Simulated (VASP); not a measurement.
# SiO2 in VASP: notebook

SiO2 is run at these levels: PBE+D3(BJ); tasks: single point.

All numbers are computed with VASP 6.6.1; they aren't measurements. Logs are shortened: lines on timing, memory, paths and dates and some standing lists are left out, and cuts for length are marked.

### 1 The cell of the first run

The cell holds a slab with vacuum, 3 atoms: a = 2.298 Å, b = 2.298 Å, c = 32.000 Å, α = 90.00°, β = 90.00°, γ = 120.00°.

### 2 Single point, PBE+D3(BJ)

INCAR reads:

```
PREC = Accurate
ENCUT = 520
EDIFF = 1E-6
ISMEAR = 0
SIGMA = 0.1
LREAL = False
LASPH = True
NELM = 120
ALGO = Normal
ISIF = 2
LWAVE = False
LCHARG = False
LDIPOL = True
IDIPOL = 3
DIPOL = 0.5 0.5 0.500
GGA = PE
IVDW = 12
NBANDS = 15
GGA_COMPAT = False
NELMDL = -8
```

KPOINTS reads:

```
regular mesh
0
Gamma
  12 12 1
```

POSCAR reads:

```
SiO2
1.0
    2.2984421600      0.0000000000      0.0000000000
   -1.1492210800      1.9905092997      0.0000000000
    0.0000000000      0.0000000000     32.0000000000
Si O
1 2
Direct
    0.0000000000      0.0000000000      0.5000000000
    0.3333333333      0.6666666667      0.5337160561
    0.3333333333      0.6666666667      0.4662839439
```

Potentials or basis: VASP PAW PBE potentials, release 64 (Si, O).

Run with:

```sh
$ cat potpaw_PBE.64/Si/POTCAR potpaw_PBE.64/O/POTCAR > POTCAR
$ mpirun -np 1 vasp_std > vasp.out
```

OUTCAR:

```text
PREC = Accurate
   ENCUT = 520
   EDIFF = 1E-6
   ISMEAR = 0
   LREAL = False
   LASPH = True
   NELM = 120
   ISIF = 2
   GGA = PE
   IVDW = 12
   NELMDL = -8
 IVDW          = 12

 ion  position               nearest neighbor table
   1  0.000  0.000  0.500-   2 1.71   3 1.71   2 1.71   3 1.71   2 1.71   3 1.71
   2  0.333  0.667  0.534-   1 1.71   1 1.71   1 1.71
   3  0.333  0.667  0.466-   1 1.71   1 1.71   1 1.71

  LATTYP: Found a hexagonal cell.
 ALAT       =     2.2984421600
 C/A-ratio  =    13.9224734722

  Lattice vectors:

 A1 = (   2.2984421600,   0.0000000000,   0.0000000000)
 A2 = (  -1.1492210800,   1.9905092997,   0.0000000000)
 A3 = (   0.0000000000,   0.0000000000,  32.0000000000)

Analysis of symmetry for initial positions (statically):
=====================================================================
 Subroutine PRICEL returns:
 Original cell was already a primitive cell.

 Routine SETGRP: Setting up the symmetry group for a
 hexagonal supercell.

 Subroutine GETGRP returns: Found 12 space group operations
 (whereof 12 operations were pure point group operations)
 out of a pool of 24 trial point group operations.

The static configuration has the point symmetry D_3h.

Analysis of symmetry for dynamics (positions and initial velocities):
=====================================================================
 Subroutine PRICEL returns:
 Original cell was already a primitive cell.

 Routine SETGRP: Setting up the symmetry group for a
 hexagonal supercell.

 Subroutine GETGRP returns: Found 12 space group operations
 (whereof 12 operations were pure point group operations)
 out of a pool of 24 trial point group operations.

The dynamic configuration has the point symmetry D_3h.

 Subroutine INISYM returns: Found 12 space group operations
 (whereof 12 operations are pure point group operations),
 and found     1 'primitive' translations

----------------------------------------------------------------------------------------

                                     Primitive cell

  volume of cell :     146.4023

  direct lattice vectors                    reciprocal lattice vectors
     2.298442160  0.000000000  0.000000000     0.435077296  0.251191994  0.000000000
    -1.149221080  1.990509300  0.000000000     0.000000000  0.502383988  0.000000000
     0.000000000  0.000000000 32.000000000     0.000000000  0.000000000  0.031250000

  length of vectors
     2.298442160  2.298442160 32.000000000     0.502383988  0.502383988  0.031250000

  position of ions in fractional coordinates (direct lattice)
     0.000000000  0.000000000  0.500000000
     0.333333333  0.666666667  0.533716056
     0.333333333  0.666666667  0.466283944

  ion indices of the primitive-cell ions
   primitive index   ion index
                 1           1
                 2           2
                 3           3

----------------------------------------------------------------------------------------

 KPOINTS: regular mesh

Automatic generation of k-mesh.
 Grid dimensions read from file:
 generate k-points for:   12   12    1

 Generating k-lattice:

  Cartesian coordinates                     Fractional coordinates (reciprocal lattice)
     0.036256441  0.020932666  0.000000000     0.083333333  0.000000000  0.000000000
     0.000000000  0.041865332  0.000000000     0.000000000  0.083333333  0.000000000
     0.000000000  0.000000000  0.031250000     0.000000000  0.000000000  1.000000000

  Length of vectors
     0.041865332  0.041865332  0.031250000

  Shift w.r.t. Gamma in fractional coordinates (k-lattice)
     0.000000000  0.000000000  0.000000000

 Subroutine IBZKPT returns following result:
 ===========================================

 Found     19 irreducible k-points:

 Following reciprocal coordinates:
            Coordinates               Weight
  0.000000  0.000000  0.000000      1.000000
  0.083333  0.000000  0.000000      6.000000
  0.166667  0.000000  0.000000      6.000000
  0.250000  0.000000  0.000000      6.000000
  0.333333  0.000000  0.000000      6.000000
  0.416667  0.000000  0.000000      6.000000
[... 11 lines left out ...]
  0.333333  0.250000  0.000000     12.000000
  0.333333  0.333333  0.000000      2.000000
   k-points           NKPTS =     19   k-points in BZ     NKDIM =     19   number of bands    NBANDS=     15
   number of dos      NEDOS =    301   number of ions     NIONS =      3
   total plane-waves  NPLWV =  77760
   dimension x,y,z NGX =    18 NGY =   18 NGZ =  240
   dimension x,y,z NGXF=    36 NGYF=   36 NGZF=  480
   ions per type =               1   2
   NGX,Y,Z   is equivalent  to a cutoff of  13.02, 13.02, 12.47 a.u.
   NGXF,Y,Z  is equivalent  to a cutoff of  26.04, 26.04, 24.94 a.u.
 SYSTEM =  unknown system
   PREC   = accura    normal or accurate (medium, high low for compatibility)
   ISTART =      0    job   : 0-new  1-cont  2-samecut
   ICHARG =      2    charge: 1-file 2-atom 10-const
   ISPIN  =      1    spin polarized calculation?
   LNONCOLLINEAR =      F non collinear calculations
   LSORBIT =      F    spin-orbit coupling
   LASPH  =      T    aspherical Exc in radial PAW
   ENCUT  =  520.0 eV  38.22 Ry    6.18 a.u.   4.27  4.27 59.50*2*pi/ulx,y,z
   NELM   =    120;   NELMIN=  2; NELMDL= -8     # of ELM steps
   EDIFF  = 0.1E-05   stopping-criterion for ELM
   LREAL  =      F    real-space projection
   EDIFFG = 0.1E-04   stopping-criterion for IOM
   NSW    =      0    number of steps for IOM
   IBRION =     -1    ionic relax: 0-MD 1-quasi-New 2-CG
   NFREE  =      0    steps in history (QN), initial steepest desc. (CG)
   ISIF   =      2    stress and relaxation
   ISYM   =      2    0-nonsym 1-usesym 2-fastsym
   POTIM  = 0.5000    time-step for ionic-motion
   TEBEG  =    0.0;   TEEND  =   0.0 temperature during run
   PSTRESS=    0.0 pullay stress
   NELECT =      16.0000    total number of electrons
   NUPDOWN=      -1.0000    fix difference up-down
   EMIN   =  10.00;   EMAX   =-10.00  energy-range for DOS
   EFERMI =   0.00;   METHOD = LEGACY
   ISMEAR =     0;   SIGMA  =   0.10  broadening in eV -4-tet -1-fermi 0-gaus
   EFERMI_NEDOS =   21; number of points for ismear=-14 and -15
   IALGO  =     38    algorithm
   IMIX   =      4    mixing-type and parameters
     AMIX     =   0.40;   BMIX     =  1.00
     AMIX_MAG =   1.60;   BMIX_MAG =  1.00
  volume/ion in A,a.u.               =      48.80       329.32
  Fermi-wavevector in a.u.,A,eV,Ry     =   0.782706  1.479101  8.335328  0.612629
  Thomas-Fermi vector in A             =   1.886485
   LORBIT       =      0    0 simple, 1 ext, 2 COOP (PROOUT), +10 PAW based schemes
   GGA     = PE    functional components
   LHFCALC =     F    Hartree Fock is set to
   AEXX    =    0.0000 exact exchange contribution
   IVDW    =    12    specifies the selected vdW correction
   LEPSILON=     F    determine dielectric tensor
   LRPA    =     F    only Hartree local field effects (RPA)
 non-spin polarized calculation
 Gauss-broadening in eV      SIGMA  =   0.10
  energy-cutoff  :      520.00
  volume of cell :      146.40
 maximum number of plane-waves:      4025
 NGX is ok and might be reduce to    18
   NGX =  9   NGY =  9   NGZ =119

 dipolmoment           0.000000      0.000000      0.000000 electrons x Angstroem

 number of electron      16.0000000 magnetization

 dipolmoment           0.000000      0.000000     -0.000000 electrons x Angstroem

 Free energy of the ion-electron system (eV)
  ---------------------------------------------------
  ext. energy  EPLUGINS =         0.00000000
  ---------------------------------------------------
  free energy    TOTEN  =       -17.86437322 eV

  energy without entropy =      -17.86437322  energy(sigma->0) =      -17.86437322

 E-fermi :  -5.4311     XC(G=0):  -2.1440

 val. band max:       -5.9784570048   @ k =   0.0000   0.0000   0.0000
 cond. band min:      -2.5431169658   @ k =   0.5000   0.0000   0.0000
 fundamental gap:      3.4353400390
 Fermi energy:        -5.4310541206

 k-point     1 :       0.0000    0.0000    0.0000
  band No.  band energies     occupation
      1     -30.8547      2.00000
      2     -26.9845      2.00000
      3     -14.4469      2.00000
      4      -8.8807      2.00000
      5      -7.2420      2.00000
      6      -7.2420      2.00000
      7      -5.9785      2.00000
      8      -5.9785      2.00000
      9      -0.1206      0.00000
     10       2.2156      0.00000
     11       2.2835      0.00000
     12       2.5144      0.00000
     13       2.6996      0.00000
     14       3.0773      0.00000
     15       3.5891      0.00000

 k-point     2 :       0.0833    0.0000    0.0000
  band No.  band energies     occupation
      1     -30.6716      2.00000
      2     -26.8321      2.00000
      3     -14.2868      2.00000
      4      -8.7758      2.00000
      5      -8.1351      2.00000
      6      -7.3999      2.00000
      7      -6.5788      2.00000
      8      -6.1221      2.00000
      9       0.1582      0.00000
     10       2.4705      0.00000
     11       2.5199      0.00000
     12       2.7631      0.00000
     13       2.9597      0.00000
     14       3.3258      0.00000
     15       3.8489      0.00000
[... 275 lines left out ...]
      3     -16.1313      2.00000
      4     -13.4197      2.00000
      5     -12.9011      2.00000
      6     -10.8314      2.00000
      7     -10.7971      2.00000
      8      -6.7694      2.00000
      9      -0.9375      0.00000
     10       5.1364      0.00000
     11       9.8513      0.00000
     12      10.9394      0.00000
     13      11.8306      0.00000
     14      12.2723      0.00000
     15      12.3691      0.00000

 k-point    19 :       0.3333    0.3333    0.0000
  band No.  band energies     occupation
      1     -26.3076      2.00000
      2     -23.3262      2.00000
      3     -15.5582      2.00000
      4     -14.6145      2.00000
      5     -12.3202      2.00000
      6     -11.8571      2.00000
      7     -10.6973      2.00000
      8      -6.6974      2.00000
      9      -0.8177      0.00000
     10       4.8822      0.00000
     11      10.4794      0.00000
     12      12.6969      0.00000
     13      12.7686      0.00000
     14      12.8817      0.00000
     15      12.9202      0.00000

------------------------ aborting loop because EDIFF is reached ----------------------------------------

 vacuum level on the upper side and lower side of the slab       (xc-potential included)        -0.124        -0.124

 Edisp (eV)   -0.53044

 E8    (eV) :    -0.1959

  FORCE on cell =-STRESS in cart. coord.  units (eV):
  Direction    XX          YY          ZZ          XY          YZ          ZX
  --------------------------------------------------------------------------------------
  -------------------------------------------------------------------------------------
  Total      20.89751    20.89751     2.19664     0.00000     0.00000     0.00000
  in kB     228.69533   228.69533    24.03933     0.00000     0.00000     0.00000
  external pressure =      160.48 kB  Pullay stress =        0.00 kB

 VOLUME and BASIS-vectors are now :
 -----------------------------------------------------------------------------
  energy-cutoff  :      520.00
  volume of cell :      146.40
      direct lattice vectors                 reciprocal lattice vectors
     2.298442160  0.000000000  0.000000000     0.435077296  0.251191994  0.000000000
    -1.149221080  1.990509300  0.000000000     0.000000000  0.502383988  0.000000000
     0.000000000  0.000000000 32.000000000     0.000000000  0.000000000  0.031250000

 POSITION                                       TOTAL-FORCE (eV/Angst)
 -----------------------------------------------------------------------------------
      0.00000      0.00000     16.00000        -0.000000     -0.000000      0.000000
     -0.00000      1.32701     17.07891        -0.000000      0.000000      1.047880
     -0.00000      1.32701     14.92109         0.000000     -0.000000     -1.047880
 -----------------------------------------------------------------------------------
    total drift:                                0.000000     -0.000000     -0.000000

  FREE ENERGIE OF THE ION-ELECTRON SYSTEM (eV)
  ---------------------------------------------------
  free  energy   TOTEN  =       -18.3948167949 eV

  energy  without entropy=      -18.3948167949  energy(sigma->0) =      -18.39481679

 vacuum level on the upper side and lower side of the slab         2.431         2.431
```

It took 87 s on 1 thread of Intel Xeon 8259CL, shared host; peak memory 0.28 GiB.

Results:

```yaml
Free_energy: -18.3948 eV
Largest_force: 1.048 eV/Å
Band_gap_on_the_k_mesh: 3.44 eV (least direct gap 4.41 eV)
Dispersion_energy_per_atom: -0.177 eV
```

Forces in eV/Å, atoms in the order of the input:
```
Si   0.000  0.000  0.000
O    0.000  0.000  1.048
O    0.000  0.000 -1.048
```

Levels at points of the mesh, in eV from the valence-band top:
```
           k point  band 4  band 5  band 6  band 7  band 8  band 9  band 10  band 11  band 12  band 13
(0.00, 0.00, 0.00)   -2.90   -1.26   -1.26    0.00    0.00    5.86     8.19     8.26     8.49     8.68
(0.50, 0.00, 0.00)   -8.06   -5.16   -3.22   -1.85   -0.97    3.44    10.27    14.65    15.99    16.32
```

(Continued in part 2 of 3.)
